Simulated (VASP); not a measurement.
# B in VASP: notebook

Runs on B. Level: PBE. Tasks: single point, relaxation of cell and atoms.

Program: VASP 6.6.1. These are calculated values, not measurements. Logs are shortened: lines on timing, memory, paths and dates and some standing lists are left out, and cuts for length are marked.

## 1. The cell of the first run

The structure is tetragonal, space group P4_2/mmc (No. 131). Conventional cell: a = 4.029 Å, b = 4.029 Å, c = 4.083 Å, α = 90.00°, β = 90.00°, γ = 90.00°. Within 2.6 Å of B (site symmetry m) lie 6 B at 1.95 to 2.08 Å.

The cell was generated, and may not be a known phase.

## 2. Single point, PBE

The input, INCAR:

```
SYSTEM = B
PREC = Accurate ; ENCUT = 500
EDIFF = 1E-6 ; ISMEAR = 0
SIGMA = 0.1 ; LREAL = .False.
LASPH = .True. ; NELM = 120
ALGO = Normal ; ISIF = 2
LWAVE = .False. ; LCHARG = .False.
GGA = PE ; NBANDS = 22
GGA_COMPAT = .False.
```

The input, KPOINTS:

```
Automatic mesh
0
Gamma
  4 4 4
  0 0 0
```

The input, POSCAR:

```
B
1.0
    4.0292435500      0.0000000000      0.0000000000
    0.0000000000      4.0292435500      0.0000000000
    0.0000000000      0.0000000000      4.0825906900
B
8
Direct
    0.7416663700      0.2474605900      0.0000000000
    0.2583336300      0.7525394100      0.0000000000
    0.7525394100      0.7416663700      0.5000000000
    0.2474605900      0.2583336300      0.5000000000
    0.7416663700      0.7525394100      0.0000000000
    0.2583336300      0.2474605900      0.0000000000
    0.7525394100      0.2583336300      0.5000000000
    0.2474605900      0.7416663700      0.5000000000
```

Potentials or basis: VASP PAW PBE potentials, release 64 (B).

Command:

```bash
$ cat potpaw_PBE.64/B/POTCAR > POTCAR
$ mpirun -np 1 vasp_std > vasp.out
```

OUTCAR:

```text
SYSTEM = B
   PREC = Accurate
   ENCUT = 500
   EDIFF = 1E-6
   ISMEAR = 0
   LREAL = .False.
   LASPH = .True.
   NELM = 120
   ISIF = 2
   GGA = PE

 ion  position               nearest neighbor table
   1  0.742  0.247  0.000-   6 1.95   5 1.99   5 2.04   7 2.04   7 2.04   6 2.08
   2  0.258  0.753  0.000-   5 1.95   6 1.99   6 2.04   8 2.04   8 2.04   5 2.08
   3  0.753  0.742  0.500-   7 1.95   8 1.99   8 2.04   5 2.04   5 2.04   7 2.08
   4  0.247  0.258  0.500-   8 1.95   7 1.99   7 2.04   6 2.04   6 2.04   8 2.08
   5  0.742  0.753  0.000-   2 1.95   1 1.99   1 2.04   3 2.04   3 2.04   2 2.08
   6  0.258  0.247  0.000-   1 1.95   2 1.99   2 2.04   4 2.04   4 2.04   1 2.08
   7  0.753  0.258  0.500-   3 1.95   4 1.99   4 2.04   1 2.04   1 2.04   3 2.08
   8  0.247  0.742  0.500-   4 1.95   3 1.99   3 2.04   2 2.04   2 2.04   4 2.08

  LATTYP: Found a simple tetragonal cell.
 ALAT       =     4.0292435500
 C/A-ratio  =     1.0132399889

  Lattice vectors:

 A1 = (   4.0292435500,   0.0000000000,   0.0000000000)
 A2 = (   0.0000000000,   4.0292435500,   0.0000000000)
 A3 = (   0.0000000000,   0.0000000000,   4.0825906900)

Analysis of symmetry for initial positions (statically):
=====================================================================
 Subroutine PRICEL returns:
 Original cell was already a primitive cell.

 Routine SETGRP: Setting up the symmetry group for a
 simple tetragonal supercell.

 Subroutine GETGRP returns: Found 16 space group operations
 (whereof  8 operations were pure point group operations)
 out of a pool of 16 trial point group operations.

The static configuration has the point symmetry D_2h.
 The point group associated with its full space group is D_4h.

Analysis of symmetry for dynamics (positions and initial velocities):
=====================================================================
 Subroutine PRICEL returns:
 Original cell was already a primitive cell.

 Routine SETGRP: Setting up the symmetry group for a
 simple tetragonal supercell.

 Subroutine GETGRP returns: Found 16 space group operations
 (whereof  8 operations were pure point group operations)
 out of a pool of 16 trial point group operations.

The dynamic configuration has the point symmetry D_2h.
 The point group associated with its full space group is D_4h.

 Subroutine INISYM returns: Found 16 space group operations
 (whereof  8 operations are pure point group operations),
 and found     1 'primitive' translations

----------------------------------------------------------------------------------------

                                     Primitive cell

  volume of cell :      66.2801

  direct lattice vectors                    reciprocal lattice vectors
     4.029243550  0.000000000  0.000000000     0.248185543  0.000000000  0.000000000
     0.000000000  4.029243550  0.000000000     0.000000000  0.248185543  0.000000000
     0.000000000  0.000000000  4.082590690     0.000000000  0.000000000  0.244942507

  length of vectors
     4.029243550  4.029243550  4.082590690     0.248185543  0.248185543  0.244942507

  position of ions in fractional coordinates (direct lattice)
     0.741666370  0.247460590  0.000000000
     0.258333630  0.752539410  0.000000000
     0.752539410  0.741666370  0.500000000
     0.247460590  0.258333630  0.500000000
     0.741666370  0.752539410  0.000000000
     0.258333630  0.247460590  0.000000000
     0.752539410  0.258333630  0.500000000
     0.247460590  0.741666370  0.500000000

  ion indices of the primitive-cell ions
   primitive index   ion index
                 1           1
                 2           2
                 3           3
                 4           4
                 5           5
                 6           6
                 7           7
                 8           8

----------------------------------------------------------------------------------------

 KPOINTS: Automatic mesh

Automatic generation of k-mesh.
 Grid dimensions read from file:
 generate k-points for:    4    4    4

 Generating k-lattice:

  Cartesian coordinates                     Fractional coordinates (reciprocal lattice)
     0.062046386  0.000000000  0.000000000     0.250000000  0.000000000  0.000000000
     0.000000000  0.062046386  0.000000000     0.000000000  0.250000000  0.000000000
     0.000000000  0.000000000  0.061235627     0.000000000  0.000000000  0.250000000

  Length of vectors
     0.062046386  0.062046386  0.061235627

  Shift w.r.t. Gamma in fractional coordinates (k-lattice)
     0.000000000  0.000000000  0.000000000

 Subroutine IBZKPT returns following result:
 ===========================================

 Found     18 irreducible k-points:

 Following reciprocal coordinates:
            Coordinates               Weight
  0.000000  0.000000  0.000000      1.000000
  0.250000  0.000000  0.000000      4.000000
  0.500000  0.000000  0.000000      2.000000
  0.250000  0.250000  0.000000      4.000000
  0.500000  0.250000  0.000000      4.000000
  0.500000  0.500000  0.000000      1.000000
[... 10 lines left out ...]
  0.500000  0.250000  0.500000      4.000000
  0.500000  0.500000  0.500000      1.000000
   k-points           NKPTS =     18   k-points in BZ     NKDIM =     18   number of bands    NBANDS=     22
   number of dos      NEDOS =    301   number of ions     NIONS =      8
   total plane-waves  NPLWV =  27000
   dimension x,y,z NGX =    30 NGY =   30 NGZ =   30
   dimension x,y,z NGXF=    60 NGYF=   60 NGZF=   60
   ions per type =               8
   NGX,Y,Z   is equivalent  to a cutoff of  12.38, 12.38, 12.22 a.u.
   NGXF,Y,Z  is equivalent  to a cutoff of  24.76, 24.76, 24.43 a.u.
 SYSTEM =  B
   PREC   = accura    normal or accurate (medium, high low for compatibility)
   ISTART =      0    job   : 0-new  1-cont  2-samecut
   ICHARG =      2    charge: 1-file 2-atom 10-const
   ISPIN  =      1    spin polarized calculation?
   LNONCOLLINEAR =      F non collinear calculations
   LSORBIT =      F    spin-orbit coupling
   LASPH  =      T    aspherical Exc in radial PAW
   ENCUT  =  500.0 eV  36.75 Ry    6.06 a.u.   7.35  7.35  7.44*2*pi/ulx,y,z
   NELM   =    120;   NELMIN=  2; NELMDL= -5     # of ELM steps
   EDIFF  = 0.1E-05   stopping-criterion for ELM
   LREAL  =      F    real-space projection
   EDIFFG = 0.1E-04   stopping-criterion for IOM
   NSW    =      0    number of steps for IOM
   IBRION =     -1    ionic relax: 0-MD 1-quasi-New 2-CG
   NFREE  =      0    steps in history (QN), initial steepest desc. (CG)
   ISIF   =      2    stress and relaxation
   ISYM   =      2    0-nonsym 1-usesym 2-fastsym
   POTIM  = 0.5000    time-step for ionic-motion
   TEBEG  =    0.0;   TEEND  =   0.0 temperature during run
   PSTRESS=    0.0 pullay stress
   NELECT =      24.0000    total number of electrons
   NUPDOWN=      -1.0000    fix difference up-down
   EMIN   =  10.00;   EMAX   =-10.00  energy-range for DOS
   EFERMI =   0.00;   METHOD = LEGACY
   ISMEAR =     0;   SIGMA  =   0.10  broadening in eV -4-tet -1-fermi 0-gaus
   EFERMI_NEDOS =   21; number of points for ismear=-14 and -15
   IALGO  =     38    algorithm
   IMIX   =      4    mixing-type and parameters
     AMIX     =   0.40;   BMIX     =  1.00
     AMIX_MAG =   1.60;   BMIX_MAG =  1.00
  volume/ion in A,a.u.               =       8.29        55.91
  Fermi-wavevector in a.u.,A,eV,Ry     =   1.166857  2.205040 18.525082  1.361555
  Thomas-Fermi vector in A             =   2.303365
   LORBIT       =      0    0 simple, 1 ext, 2 COOP (PROOUT), +10 PAW based schemes
   GGA     = PE    functional components
   LHFCALC =     F    Hartree Fock is set to
   AEXX    =    0.0000 exact exchange contribution
   IVDW    =     0    specifies the selected vdW correction
   LEPSILON=     F    determine dielectric tensor
   LRPA    =     F    only Hartree local field effects (RPA)
 non-spin polarized calculation
 Gauss-broadening in eV      SIGMA  =   0.10
  energy-cutoff  :      500.00
  volume of cell :       66.28
 maximum number of plane-waves:      1727
 NGX is ok and might be reduce to    30

 number of electron      23.9999999 magnetization

 Free energy of the ion-electron system (eV)
  ---------------------------------------------------
  ext. energy  EPLUGINS =         0.00000000
  ---------------------------------------------------
  free energy    TOTEN  =       -43.27056795 eV

  energy without entropy =      -43.25902900  energy(sigma->0) =      -43.26479848

 E-fermi :   4.8798     XC(G=0): -11.5229

 val. band max:        4.8395929564   @ k =   0.5000   0.2500   0.2500
 cond. band min:       4.9774605320   @ k =   0.2500   0.2500   0.2500
 fundamental gap:      0.1378675755
 Fermi energy:         4.8798314797

 k-point     1 :       0.0000    0.0000    0.0000
  band No.  band energies     occupation
      1      -8.8283      2.00000
      2      -1.8537      2.00000
      3      -1.6929      2.00000
      4      -1.6549      2.00000
      5      -1.0194      2.00000
      6      -0.8711      2.00000
[... 14 lines left out ...]
     21      13.0333      0.00000
     22      13.1903      0.00000

 k-point     2 :       0.2500    0.0000    0.0000
  band No.  band energies     occupation
      1      -8.3544      2.00000
      2      -4.5791      2.00000
      3      -1.2945      2.00000
      4      -1.1944      2.00000
      5      -0.6983      2.00000
      6      -0.4981      2.00000
[... 14 lines left out ...]
     21      13.5170      0.00000
     22      15.2909      0.00000

 k-point     3 :       0.5000    0.0000    0.0000
  band No.  band energies     occupation
      1      -7.0309      2.00000
      2      -6.8314      2.00000
      3      -0.0700      2.00000
      4       0.1336      2.00000
      5       0.1532      2.00000
      6       0.3398      2.00000
[... 14 lines left out ...]
     21      13.4859      0.00000
     22      13.6994      0.00000

 k-point     4 :       0.2500    0.2500    0.0000
  band No.  band energies     occupation
      1      -7.8813      2.00000
      2      -4.1298      2.00000
      3      -4.1032      2.00000
      4      -0.6979      2.00000
      5      -0.5382      2.00000
      6      -0.4458      2.00000
[... 14 lines left out ...]
     21      14.7719      0.00000
     22      15.6510      0.00000

 k-point     5 :       0.5000    0.2500    0.0000
  band No.  band energies     occupation
      1      -6.5612      2.00000
      2      -6.3614      2.00000
      3      -2.8460      2.00000
      4      -2.6405      2.00000
      5       0.5640      2.00000
      6       0.6430      2.00000
[... 267 lines left out ...]
 k-point    16 :       0.2500    0.2500    0.5000
  band No.  band energies     occupation
      1      -6.0404      2.00000
      2      -6.0404      2.00000
      3      -2.3394      2.00000
      4      -2.3394      2.00000
      5      -2.3116      2.00000
      6      -2.3116      2.00000
[... 14 lines left out ...]
     21      11.9993      0.00000
     22      11.9993      0.00000

 k-point    17 :       0.5000    0.2500    0.5000
  band No.  band energies     occupation
      1      -4.8382      2.00000
      2      -4.6485      2.00000
      3      -4.6319      2.00000
      4      -4.4159      2.00000
      5      -1.1984      2.00000
      6      -0.9794      2.00000
[... 14 lines left out ...]
     21      11.2756      0.00000
     22      11.3563      0.00000

 k-point    18 :       0.5000    0.5000    0.5000
  band No.  band energies     occupation
      1      -3.4738      2.00000
      2      -3.4738      2.00000
      3      -3.4412      2.00000
      4      -3.4412      2.00000
      5      -3.0310      2.00000
      6      -3.0310      2.00000
[... 14 lines left out ...]
     21       9.8858      0.00000
     22       9.8872      0.00000

------------------------ aborting loop because EDIFF is reached ----------------------------------------

  FORCE on cell =-STRESS in cart. coord.  units (eV):
  Direction    XX          YY          ZZ          XY          YZ          ZX
  --------------------------------------------------------------------------------------
  -------------------------------------------------------------------------------------
  Total      -12.5927238    -12.5927238    -15.2847890      0.0000000      0.0000000      0.0000000
  in kB     -304.4019148   -304.4019148   -369.4767808      0.0000000      0.0000000      0.0000000
  external PRESSURE =    -326.0935368 kB  Pullay stress =       0.0000000 kB

 VOLUME and BASIS-vectors are now :
 -----------------------------------------------------------------------------
  energy-cutoff  :      500.00
  volume of cell :       66.28
      direct lattice vectors                 reciprocal lattice vectors
     4.029243550  0.000000000  0.000000000     0.248185543  0.000000000  0.000000000
     0.000000000  4.029243550  0.000000000     0.000000000  0.248185543  0.000000000
     0.000000000  0.000000000  4.082590690     0.000000000  0.000000000  0.244942507

 POSITION                                       TOTAL-FORCE (eV/Angst)
 -----------------------------------------------------------------------------------
      2.98835      0.99708      0.00000         0.123985      0.043617     -0.000000
      1.04089      3.03216      0.00000        -0.123985     -0.043617      0.000000
      3.03216      2.98835      2.04130        -0.043617      0.123985     -0.000000
      0.99708      1.04089      2.04130         0.043617     -0.123985      0.000000
      2.98835      3.03216      0.00000         0.123985     -0.043617     -0.000000
      1.04089      0.99708      0.00000        -0.123985      0.043617      0.000000
      3.03216      1.04089      2.04130        -0.043617     -0.123985     -0.000000
      0.99708      2.98835      2.04130         0.043617      0.123985      0.000000
 -----------------------------------------------------------------------------------
    total drift:                                0.000000      0.000000      0.000000

  FREE ENERGIE OF THE ION-ELECTRON SYSTEM (eV)
  ---------------------------------------------------
  free  energy   TOTEN  =       -43.2705679504 eV

  energy  without entropy=      -43.2590290003  energy(sigma->0) =      -43.26479848
```

Run time: 13 s. Hardware: 1 thread of Intel Xeon (Emerald Rapids), shared host; peak memory 0.16 GiB.

What came out:

* Free energy: -43.2706 eV
* Pressure: -32.6 GPa
* Largest force: 0.131 eV/Å
* Band gap on the k mesh: zero (bands 12 and 13 overlap by 5.32 eV)

Forces in eV/Å, atoms in the order of the input:
```
B    0.124  0.044  0.000
B   -0.124 -0.044  0.000
B   -0.044  0.124  0.000
B    0.044 -0.124  0.000
B    0.124 -0.044  0.000
B   -0.124  0.044  0.000
B   -0.044 -0.124  0.000
B    0.044  0.124  0.000
```

Stress tensor (GPa, compression positive):
```
-30.44   0.00   0.00
  0.00 -30.44   0.00
  0.00   0.00 -36.95
```

Caveat: the k points lie up to 0.39 Å⁻¹ apart, too coarse for converged energies and pressures of a metal.

## 3. Relaxation of cell and atoms, PBE

The input, INCAR:

```
SYSTEM = B
PREC = Accurate
ENCUT = 500
EDIFF = 1E-7
ISMEAR = 0
SIGMA = 0.1
LREAL = .FALSE.
LASPH = .TRUE.
NELM = 120
ALGO = Normal
ISIF = 3
LWAVE = .FALSE.
LCHARG = .FALSE.
GGA = PE
IBRION = 2
NSW = 100
EDIFFG = -0.01
GGA_COMPAT = .FALSE.
NELMIN = 4
```

The input, KPOINTS:

```
Automatic mesh
0
G
  28 28 28
  0 0 0
```

The input, POSCAR:

```
B
1.0
    1.8897156601      0.0000000000      0.0000000000
    0.0000000000      1.8897156601      0.0000000000
    0.0000000000      0.0000000000      1.8897156601
B
1
Direct
    0.5000000000      0.5000000000      0.5000000000
```

Potentials or basis: VASP PAW PBE potentials, release 64 (B).

Command:

```bash
$ cat potpaw_PBE.64/B/POTCAR > POTCAR
$ mpirun -np 1 vasp_std > vasp.out
```

Wall time 13 s (1 thread of Intel Xeon 8481C, shared host); peak memory 0.12 GiB.

Results (log left out):

```yaml
Free_energy: -5.6085 eV
Relaxed_volume: 6.70 Å³/atom
Relaxed_cell: a = 1.885 Å, b = 1.885 Å, c = 1.885 Å, α = 90.00°, β = 90.00°, γ = 90.00°
Space_group_after_relaxing_to_0.1_Å: Pm-3m (No. 221)
Energy_gained_by_relaxing: 0.3 meV/atom
Ionic_steps: 3
Pressure_after_relaxing: 0.0 GPa
Band_gap_on_the_k_mesh: zero (an odd number of electrons rules out a gap without spin polarisation)
```

The path:
```
step  energy change (eV)  largest force (eV/Å)  pressure (GPa)  volume (Å³)
   1              0.0000                0.0000           -1.65         6.75
   2             -0.0002                0.0000            0.69         6.68
   3             -0.0003                0.0000            0.01         6.70
```

Final structure:
```yaml
crystal:
  lattice:
    - [1.88517, 0.00000, 0.00000]
    - [0.00000, 1.88517, 0.00000]
    - [0.00000, 0.00000, 1.88517]
  atoms:
    - { symbol: B, position: [0.50000, 0.50000, 0.50000] }
```

Levels at points of the mesh, in eV from the Fermi level:
```tsv
k point	band 1	band 2	band 3	band 4	band 5
(0.00, 0.00, 0.00)	-15.79	13.60	13.60	13.60	24.03
(0.50, 0.00, 0.00)	-8.25	-6.23	17.47	17.47	29.96
(0.50, 0.50, 0.00)	-1.96	-1.96	4.28	8.15	20.62
(0.50, 0.50, 0.50)	3.40	3.40	3.40	16.57	16.57
```

Caveat: an odd number of electrons without spin polarisation forces a metal; a magnetic or distorted state may lie lower.

(Part 1 of 2 ends here.)

The gap in the log of VASP goes by the Fermi energy; the results here count the filled bands.